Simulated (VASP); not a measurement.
# NiO2 (C2/m) in VASP: further runs

Runs on NiO2. Level: r2SCAN. Tasks: single point.

Program: VASP 6.6.1. These are calculated values, not measurements. Logs are shortened: lines on timing, memory, paths and dates and some standing lists are left out, and cuts for length are marked.

## (1) The cell of the first run

The structure is monoclinic, space group C2/m (No. 12). The conventional cell has a = 4.809 Å, b = 2.777 Å, c = 4.879 Å, α = 90.00°, β = 109.03°, γ = 90.00°. Within 2.5 Å of Ni (site symmetry 2/m) lie 6 O at 1.86 Å. Within 2.5 Å of O (site symmetry m) lie 3 Ni at 1.86 Å and 3 O at 2.47 Å.

## (2) Single point, r2SCAN

File POSCAR:

```
NiO2
1.0
    2.4044293835     -1.3882821112     -0.0013114113
    2.4044293835      1.3882821112     -0.0013114113
   -1.5879950192      0.0000000000      4.6133732658
Ni O
1 2
Direct
    0.0000000000      0.0000000000      0.0000000000
    0.7339935522      0.7339935522      0.2035761302
    0.2660064478      0.2660064478      0.7964238698
```

File INCAR.step1:

```
SYSTEM = NiO2
PREC = Accurate ; ENCUT = 520
ISMEAR = -5 ; SIGMA = 0.02
LREAL = .False. ; LASPH = .True.
NELM = 100 ; LMAXMIX = 4
GGA = PE ; ALGO = Normal
EDIFF = 1E-4 ; LWAVE = .True.
LCHARG = .False.
```

File INCAR.step2:

```
SYSTEM = NiO2
PREC = Accurate ; ENCUT = 520
EDIFF = 1E-7 ; ISMEAR = 0
SIGMA = 0.02 ; LREAL = .False.
LASPH = .True. ; NELM = 100
ALGO = Normal ; ISIF = 2
LWAVE = .False. ; LCHARG = .False.
LMAXMIX = 4 ; METAGGA = R2SCAN
LMIXTAU = .True. ; LORBIT = 11
ISTART = 1
```

File KPOINTS:

```
regular mesh
0
Gamma
  12 12 6
  0 0 0
```

Potentials or basis: VASP PAW PBE potentials, release 64 (Ni, O).

Command:

```sh
$ cat potpaw_PBE.64/Ni/POTCAR potpaw_PBE.64/O/POTCAR > POTCAR
$ cp INCAR.step1 INCAR
$ mpirun -np 1 vasp_std > vasp.out
$ cp INCAR.step2 INCAR
$ mpirun -np 1 vasp_std > vasp.out
```

OUTCAR:

```text
SYSTEM = NiO2
   PREC = Accurate
   ENCUT = 520
   EDIFF = 1E-7
   ISMEAR = 0
   LREAL = .False.
   LASPH = .True.
   NELM = 100
   ISIF = 2
   METAGGA = R2SCAN
   LORBIT = 11
   ISTART = 1

 ion  position               nearest neighbor table
   1  0.000  0.000  0.000-   2 1.86   3 1.86   2 1.86   2 1.86   3 1.86   3 1.86
   2  0.734  0.734  0.204-   1 1.86   1 1.86   1 1.86
   3  0.266  0.266  0.796-   1 1.86   1 1.86   1 1.86

  LATTYP: Found a base centered monoclinic cell.
 ALAT       =     4.8088594823
 B/A-ratio  =     0.5773851851
 C/A-ratio  =     1.0145920814
 COS(beta)  =    -0.3259891289

  Lattice vectors:

 A1 = (   2.4044293835,  -1.3882821112,  -0.0013114113)
 A2 = (   2.4044293835,   1.3882821112,  -0.0013114113)
 A3 = (  -1.5879950192,   0.0000000000,   4.6133732658)

Analysis of symmetry for initial positions (statically):
=====================================================================
 Subroutine PRICEL returns:
 Original cell was already a primitive cell.

 Routine SETGRP: Setting up the symmetry group for a
 base centered monoclinic supercell.

 Subroutine GETGRP returns: Found  4 space group operations
 (whereof  4 operations were pure point group operations)
 out of a pool of  4 trial point group operations.

The static configuration has the point symmetry C_2h.

Analysis of symmetry for dynamics (positions and initial velocities):
=====================================================================
 Subroutine PRICEL returns:
 Original cell was already a primitive cell.

 Routine SETGRP: Setting up the symmetry group for a
 base centered monoclinic supercell.

 Subroutine GETGRP returns: Found  4 space group operations
 (whereof  4 operations were pure point group operations)
 out of a pool of  4 trial point group operations.

The dynamic configuration has the point symmetry C_2h.

 Subroutine INISYM returns: Found  4 space group operations
 (whereof  4 operations are pure point group operations),
 and found     1 'primitive' translations

----------------------------------------------------------------------------------------

                                     Primitive cell

  volume of cell :      30.7933

  direct lattice vectors                    reciprocal lattice vectors
     2.404429384 -1.388282111 -0.001311411     0.207988594 -0.360157346  0.071592918
     2.404429384  1.388282111 -0.001311411     0.207988594  0.360157346  0.071592918
    -1.587995019  0.000000000  4.613373266     0.000118247  0.000000000  0.216801832

  length of vectors
     2.776438294  2.776438294  4.879030751     0.422016723  0.422016723  0.216801864

  position of ions in fractional coordinates (direct lattice)
     0.000000000  0.000000000  0.000000000
     0.733993552  0.733993552  0.203576130
     0.266006448  0.266006448  0.796423870

  ion indices of the primitive-cell ions
   primitive index   ion index
                 1           1
                 2           2
                 3           3

----------------------------------------------------------------------------------------

 KPOINTS: regular mesh

Automatic generation of k-mesh.
 Grid dimensions read from file:
 generate k-points for:   12   12    6

 Generating k-lattice:

  Cartesian coordinates                     Fractional coordinates (reciprocal lattice)
     0.017332383 -0.030013112  0.005966076     0.083333333  0.000000000  0.000000000
     0.017332383  0.030013112  0.005966076     0.000000000  0.083333333  0.000000000
     0.000019708  0.000000000  0.036133639     0.000000000  0.000000000  0.166666667

  Length of vectors
     0.035168060  0.035168060  0.036133644

  Shift w.r.t. Gamma in fractional coordinates (k-lattice)
     0.000000000  0.000000000  0.000000000

 Subroutine IBZKPT returns following result:
 ===========================================

 Found    242 irreducible k-points:

 Following reciprocal coordinates:
            Coordinates               Weight
  0.000000  0.000000  0.000000      1.000000
  0.083333 -0.000000 -0.000000      4.000000
  0.166667 -0.000000  0.000000      4.000000
  0.250000 -0.000000  0.000000      4.000000
  0.333333  0.000000  0.000000      4.000000
  0.416667  0.000000 -0.000000      4.000000
[... 16 lines left out ...]
  0.500000  0.166667 -0.000000      4.000000
 -0.416667  0.166667  0.000000      4.000000
 [... further k-points ...]
   k-points           NKPTS =    242   k-points in BZ     NKDIM =    242   number of bands    NBANDS=     15
   number of dos      NEDOS =    301   number of ions     NIONS =      3
   total plane-waves  NPLWV =  20736
   dimension x,y,z NGX =    24 NGY =   24 NGZ =   36
   dimension x,y,z NGXF=    48 NGYF=   48 NGZF=   72
   ions per type =               1   2
   NGX,Y,Z   is equivalent  to a cutoff of  14.37, 14.37, 12.27 a.u.
   NGXF,Y,Z  is equivalent  to a cutoff of  28.74, 28.74, 24.53 a.u.
 SYSTEM =  NiO2
   PREC   = accura    normal or accurate (medium, high low for compatibility)
   ISTART =      1    job   : 0-new  1-cont  2-samecut
   ICHARG =      0    charge: 1-file 2-atom 10-const
   ISPIN  =      1    spin polarized calculation?
   LNONCOLLINEAR =      F non collinear calculations
   LSORBIT =      F    spin-orbit coupling
   LASPH  =      T    aspherical Exc in radial PAW
   ENCUT  =  520.0 eV  38.22 Ry    6.18 a.u.   5.16  5.16  9.07*2*pi/ulx,y,z
   NELM   =    100;   NELMIN=  2; NELMDL=  0     # of ELM steps
   EDIFF  = 0.1E-06   stopping-criterion for ELM
   LREAL  =      F    real-space projection
   EDIFFG = 0.1E-05   stopping-criterion for IOM
   NSW    =      0    number of steps for IOM
   IBRION =     -1    ionic relax: 0-MD 1-quasi-New 2-CG
   NFREE  =      0    steps in history (QN), initial steepest desc. (CG)
   ISIF   =      2    stress and relaxation
   ISYM   =      2    0-nonsym 1-usesym 2-fastsym
   POTIM  = 0.5000    time-step for ionic-motion
   TEBEG  =    0.0;   TEEND  =   0.0 temperature during run
   PSTRESS=    0.0 pullay stress
   NELECT =      22.0000    total number of electrons
   NUPDOWN=      -1.0000    fix difference up-down
   EMIN   =  10.00;   EMAX   =-10.00  energy-range for DOS
   EFERMI =   0.00;   METHOD = LEGACY
   ISMEAR =     0;   SIGMA  =   0.02  broadening in eV -4-tet -1-fermi 0-gaus
   EFERMI_NEDOS =   21; number of points for ismear=-14 and -15
   IALGO  =     38    algorithm
   IMIX   =      4    mixing-type and parameters
     AMIX     =   0.40;   BMIX     =  1.00
     AMIX_MAG =   1.60;   BMIX_MAG =  1.00
  volume/ion in A,a.u.               =      10.26        69.27
  Fermi-wavevector in a.u.,A,eV,Ry     =   1.463514  2.765640 29.141942  2.141872
  Thomas-Fermi vector in A             =   2.579600
   LORBIT       =     11    0 simple, 1 ext, 2 COOP (PROOUT), +10 PAW based schemes
   METAGGA = R2SCAN    functional components
   LHFCALC =     F    Hartree Fock is set to
   AEXX    =    0.0000 exact exchange contribution
   IVDW    =     0    specifies the selected vdW correction
   LEPSILON=     F    determine dielectric tensor
   LRPA    =     F    only Hartree local field effects (RPA)
 non-spin polarized calculation
 Gauss-broadening in eV      SIGMA  =   0.02
  energy-cutoff  :      520.00
  volume of cell :       30.79
 maximum number of plane-waves:       842
 NGX is ok and might be reduce to    24
   NGX = 11   NGY = 11   NGZ = 19

 number of electron      21.9999999 magnetization

 Free energy of the ion-electron system (eV)
  ---------------------------------------------------
  ext. energy  EPLUGINS =         0.00000000
  ---------------------------------------------------
  free energy    TOTEN  =       -26.46381656 eV

  energy without entropy =      -26.46381656  energy(sigma->0) =      -26.46381656

 E-fermi :   2.4051     XC(G=0): -11.6028

 val. band max:        2.2442349942   @ k =  -0.0833   0.0833   0.5000
 cond. band min:       3.6592858639   @ k =   0.2500   0.2500   0.5000
 fundamental gap:      1.4150508697
 Fermi energy:         2.4051451954

 k-point     1 :       0.0000    0.0000    0.0000
  band No.  band energies     occupation
      1     -18.2896      2.00000
      2     -15.7891      2.00000
      3      -3.6484      2.00000
      4      -3.2567      2.00000
      5      -3.2562      2.00000
      6      -0.1056      2.00000
      7      -0.1054      2.00000
      8       1.4325      2.00000
      9       1.4334      2.00000
     10       1.7289      2.00000
     11       1.7730      2.00000
     12       4.9686      0.00000
     13       4.9696      0.00000
     14      11.1429      0.00000
     15      14.6299      0.00000

 k-point     2 :       0.0833   -0.0000   -0.0000
  band No.  band energies     occupation
      1     -18.1950      2.00000
      2     -15.7979      2.00000
      3      -3.5387      2.00000
      4      -3.2939      2.00000
      5      -3.1919      2.00000
      6      -0.3093      2.00000
      7      -0.2566      2.00000
      8       1.1738      2.00000
      9       1.5106      2.00000
     10       1.7822      2.00000
     11       1.8996      2.00000
     12       4.7362      0.00000
     13       4.9178      0.00000
     14      11.4874      0.00000
     15      14.9911      0.00000
[... 365 lines left out ...]
      3      -3.8319      2.00000
      4      -3.1436      2.00000
      5      -2.0608      2.00000
      6      -1.3929      2.00000
      7      -1.2759      2.00000
      8       0.0864      2.00000
      9       0.4343      2.00000
     10       0.9244      2.00000
     11       1.6474      2.00000
     12       4.1198      0.00000
     13       4.4242      0.00000
     14      16.4111      0.00000
     15      18.1260      0.00000

 k-point    24 :      -0.4167    0.1667    0.0000
  band No.  band energies     occupation
      1     -16.2842      2.00000
      2     -16.2121      2.00000
      3      -3.9997      2.00000
      4      -3.1044      2.00000
      5      -1.8555      2.00000
      6      -1.4713      2.00000
      7      -1.1034      2.00000
      8      -0.2028      2.00000
      9       0.3432      2.00000
     10       0.9262      2.00000
     11       1.4687      2.00000
     12       4.2070      0.00000
     13       4.4228      0.00000
     14      17.0332      0.00000
     15      17.5882      0.00000

 [... further k-points ...]
[... 5 lines left out ...]
  --------------------------------------------------------------------------------------
  -------------------------------------------------------------------------------------
  Total        0.3512214      0.3494330      0.2000743      0.0000000      0.0000000     -0.0022483
  in kB       18.2740493     18.1809955     10.4098633      0.0000000      0.0000000     -0.1169766
  external PRESSURE =      15.6216360 kB  Pullay stress =       0.0000000 kB

 VOLUME and BASIS-vectors are now :
 -----------------------------------------------------------------------------
  energy-cutoff  :      520.00
  volume of cell :       30.79
      direct lattice vectors                 reciprocal lattice vectors
     2.404429384 -1.388282111 -0.001311411     0.207988594 -0.360157346  0.071592918
     2.404429384  1.388282111 -0.001311411     0.207988594  0.360157346  0.071592918
    -1.587995019  0.000000000  4.613373266     0.000118247  0.000000000  0.216801832

 POSITION                                       TOTAL-FORCE (eV/Angst)
 -----------------------------------------------------------------------------------
      0.00000      0.00000      0.00000         0.000000      0.000000      0.000000
      3.20639      0.00000      0.93725         0.000694      0.000000      0.136083
      0.01447      0.00000      3.67350        -0.000694      0.000000     -0.136083
 -----------------------------------------------------------------------------------
    total drift:                                0.000000     -0.000000     -0.000000

  FREE ENERGIE OF THE ION-ELECTRON SYSTEM (eV)
  ---------------------------------------------------
  free  energy   TOTEN  =       -26.4638165624 eV

  energy  without entropy=      -26.4638165624  energy(sigma->0) =      -26.46381656

 total charge

# of ion       s       p       d       tot
------------------------------------------
    1        0.526   0.859   8.196   9.581
    2        1.597   3.366   0.000   4.962
    3        1.597   3.366   0.000   4.962
--------------------------------------------------
tot          3.720   7.590   8.196  19.505
```

Run time: 7.3 min. Hardware: 1 thread of Intel Xeon Platinum 8259CL at 2.50GHz (Skylake/Cascade Lake), shared host; peak memory 0.24 GiB.

What came out:

| Property | Result |
| --- | --- |
| Free energy | -26.4638 eV |
| Pressure | 1.6 GPa |
| Largest force | 0.136 eV/Å |
| Band gap on the k mesh | 1.42 eV, indirect (least direct gap 1.61 eV) |
| Valence electrons inside the program's atomic spheres | Ni 9.58; O 4.96 |

Forces in eV/Å, atoms in the order of the input:
```
Ni   0.000  0.000  0.000
O    0.001  0.000  0.136
O   -0.001  0.000 -0.136
```

Caveat: the PAW data sets were made with another functional, which shifts forces and pressure a little.

## (3) Single point, r2SCAN

This run uses another cell than the first one, of 10.30 Å³/atom, 1.004 times its volume.

File POSCAR:

```
NiO2
1.0
    2.4042131335     -1.3880572634      0.0013977753
    2.4042131335      1.3880572634      0.0013977753
   -1.5826453162      0.0000000000      4.6294552391
Ni O
1 2
Direct
    0.0000000000      0.0000000000      0.0000000000
    0.7333545714      0.7333545714      0.2030040008
    0.2666454286      0.2666454286      0.7969959992
```

File INCAR.step1:

```
PREC = Accurate
ENCUT = 520
ISMEAR = 0
SIGMA = 0.1
LREAL = False
LASPH = True
NELM = 100
NBANDS = 18
GGA = PE
ALGO = Normal
EDIFF = 1E-4
LWAVE = True
LCHARG = False
```

File INCAR.step2:

```
PREC = Accurate
ENCUT = 520
EDIFF = 1E-7
ISMEAR = 0
SIGMA = 0.1
LREAL = False
LASPH = True
NELM = 100
ALGO = Normal
ISIF = 2
LWAVE = False
LCHARG = True
METAGGA = R2SCAN
LMIXTAU = True
LELF = True
LVHAR = True
NBANDS = 18
ISTART = 1
```

File KPOINTS:

```
regular mesh
0
Gamma
  8 8 4
```

Potentials or basis: VASP PAW PBE potentials, release 64 (Ni, O).

Command:

```sh
$ cat potpaw_PBE.64/Ni/POTCAR potpaw_PBE.64/O/POTCAR > POTCAR
$ cp INCAR.step1 INCAR
$ mpirun -np 1 vasp_std > vasp.out
$ cp INCAR.step2 INCAR
$ mpirun -np 1 vasp_std > vasp.out
```

OUTCAR:

```text
PREC = Accurate
   ENCUT = 520
   EDIFF = 1E-7
   ISMEAR = 0
   LREAL = False
   LASPH = True
   NELM = 100
   ISIF = 2
   METAGGA = R2SCAN
   ISTART = 1

 ion  position               nearest neighbor table
   1  0.000  0.000  0.000-   2 1.86   2 1.86   3 1.86   3 1.86   2 1.86   3 1.86
   2  0.733  0.733  0.203-   1 1.86   1 1.86   1 1.86
   3  0.267  0.267  0.797-   1 1.86   1 1.86   1 1.86

  LATTYP: Found a base centered monoclinic cell.
 ALAT       =     4.8084270796
[... 201 lines left out ...]
      6      -0.1456      2.00000
[... 481 lines left out ...]
      5      -2.4825      2.00000
      6      -1.7720      2.00000
[... 10 lines left out ...]
     17      19.9432      0.00000
     18      22.4089      0.00000

 [... further k-points ...]
[... 5 lines left out ...]
  --------------------------------------------------------------------------------------
  -------------------------------------------------------------------------------------
  Total        0.3344543      0.3400704      0.1637773      0.0000000      0.0000000     -0.0011589
  in kB       17.3388729     17.6300249      8.4905896      0.0000000      0.0000000     -0.0600802
  external PRESSURE =      14.4864958 kB  Pullay stress =       0.0000000 kB

 VOLUME and BASIS-vectors are now :
 -----------------------------------------------------------------------------
  energy-cutoff  :      520.00
  volume of cell :       30.90
      direct lattice vectors                 reciprocal lattice vectors
     2.404213133 -1.388057263  0.001397775     0.207926924 -0.360215686  0.071082785
     2.404213133  1.388057263  0.001397775     0.207926924  0.360215686  0.071082785
    -1.582645316  0.000000000  4.629455239    -0.000125559  0.000000000  0.215965213

 POSITION                                       TOTAL-FORCE (eV/Angst)
 -----------------------------------------------------------------------------------
      0.00000      0.00000      0.00000         0.000000     -0.000000      0.000000
      3.20500      0.00000      0.94185         0.002076      0.000000      0.121369
      0.02078      0.00000      3.69040        -0.002076      0.000000     -0.121369
 -----------------------------------------------------------------------------------
    total drift:                                0.000000      0.000000      0.000000

  FREE ENERGIE OF THE ION-ELECTRON SYSTEM (eV)
  ---------------------------------------------------
  free  energy   TOTEN  =       -26.4638269486 eV

  energy  without entropy=      -26.4638269486  energy(sigma->0) =      -26.46382695
```

OUTCAR.step1:

```text
PREC = Accurate
   ENCUT = 520
   ISMEAR = 0
   LREAL = False
   LASPH = True
[... 732 lines left out ...]
      0.00000      0.00000      0.00000         0.000000      0.000000      0.000000
      3.20500      0.00000      0.94185         0.001294      0.000000      0.439641
      0.02078      0.00000      3.69040        -0.001294      0.000000     -0.439641
 -----------------------------------------------------------------------------------
    total drift:                                0.000000      0.000000      0.000000

  FREE ENERGIE OF THE ION-ELECTRON SYSTEM (eV)
  ---------------------------------------------------
  free  energy   TOTEN  =       -17.4196644107 eV

  energy  without entropy=      -17.4196644107  energy(sigma->0) =      -17.41966441
```

Wall time 2.8 min (1 thread of Intel Xeon Platinum 8259CL at 2.50GHz (Skylake/Cascade Lake), shared host); peak memory 0.18 GiB.

Results:

```yaml
Free_energy: -26.4638 eV
Pressure: 1.4 GPa
Largest_force: 0.121 eV/Å
Band_gap_on_the_k_mesh: 1.42 eV, indirect (least direct gap 1.63 eV)
```

Forces in eV/Å, atoms in the order of the input:
```
Ni   0.000  0.000  0.000
O    0.002  0.000  0.121
O   -0.002  0.000 -0.121
```

Caveat: the PAW data sets were made with another functional, which shifts forces and pressure a little. A k mesh can miss the band edges.
